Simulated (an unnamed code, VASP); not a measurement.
# Two plane-wave programs on Ru

Contents of INCAR:

```
PREC = Accurate
ENCUT = 520
EDIFF = 1E-7
ISMEAR = 0
SIGMA = 0.15
LREAL = F
LASPH = T
NELM = 60
ALGO = Fast
ISIF = 2
LWAVE = F
LCHARG = T
GGA = PS
LELF = T
LVHAR = T
NBANDS = 21
```

Contents of KPOINTS:

```
Automatic mesh
0
Gamma
  18 18 10
```

Contents of POSCAR:

```
Ru
1.0
    2.6896847532      0.0000000000      0.0000000000
   -1.3448423766      2.3293353245      0.0000000000
    0.0000000000      0.0000000000      4.2523798378
Ru
2
Direct
    0.2886209344      0.6466180290      0.2500000000
    0.7113790656      0.3533819710      0.7500000000
```

Input for the unnamed code:

```yaml
crystal:
  lattice:
    - [2.6896847532, 0.0, 0.0]
    - [-1.3448423766, 2.3293353245, 0.0]
    - [0.0, 0.0, 4.2523798378]
  atoms:
    - { symbol: Ru, position: [0.2886209344, 0.646618029, 0.25] }
    - { symbol: Ru, position: [0.7113790656, 0.353381971, 0.75] }
basis:
  ecutwfc: 420
kpoints:
  mp_grid: { grid: [18, 18, 10] }
hamiltonian:
  xc: pbesol
  pseudopotentials: { kind: paw, paw: { folder: soft_1 } }
scf:
  occupations: { method: gaussian, width: 0.15 }
output:
  forces: true
  stress: true
  eigenvalues: true
```

Change from the starting cell: mode 4 frozen in at -0.093 Å and mode 5 at -0.047 Å (largest displacements).

Alike in both runs: task single point; functional PBEsol; k mesh 18 × 18 × 10; occupations gaussian, width 0.15 eV; no spin polarisation.

|  | VASP | unnamed code |
| --- | --- | --- |
| version | VASP 6.6.1 | unnamed code |
| potentials or method | VASP PAW PBE potentials, release 64 (Ru_pv) | scalar-relativistic, plane waves, PAW |
| plane-wave cutoff (eV) | 520 | 420 |
| valence electrons in the cell | 28 | 32 |

```csv
,VASP,unnamed code,unnamed code less VASP
gap on the k mesh at the Fermi level (eV),none,none,-
pressure (GPa),2.3,2.4,+0.09
"traceless stress, the component that is largest in VASP (GPa)",3.25,3.24,-0.017
rms of the force components (eV/Å),0.824,0.824,-0.0009
```

VASP's potentials were made for PBE, not for PBEsol, and the unnamed code warns of the same on its side. Atom by atom the forces differ by 0.001 eV/Å (rms over components). A gap of «none» marks a metal or a gap that the smearing closes. With one functional, cell and mesh, what is left measures potentials, basis and numerics. VASP's potentials hold 28 valence electrons a cell and the unnamed code's 32, so a difference there can come from the potentials and not from the codes.

How long it took:

- unnamed code: 12 s of wall time on 1 thread of an Intel Xeon 6975P-C (Granite Rapids), started by `dft run input.yaml --threads 1 --pin off --max-ram 2048MiB --backend cpu --events-out ev --progress --plain --runs-dir out`.

Each time is that of a single run on a host shared with other jobs, which can slow it. A run may also have computed things that aren't shown. The unnamed code was a development build.
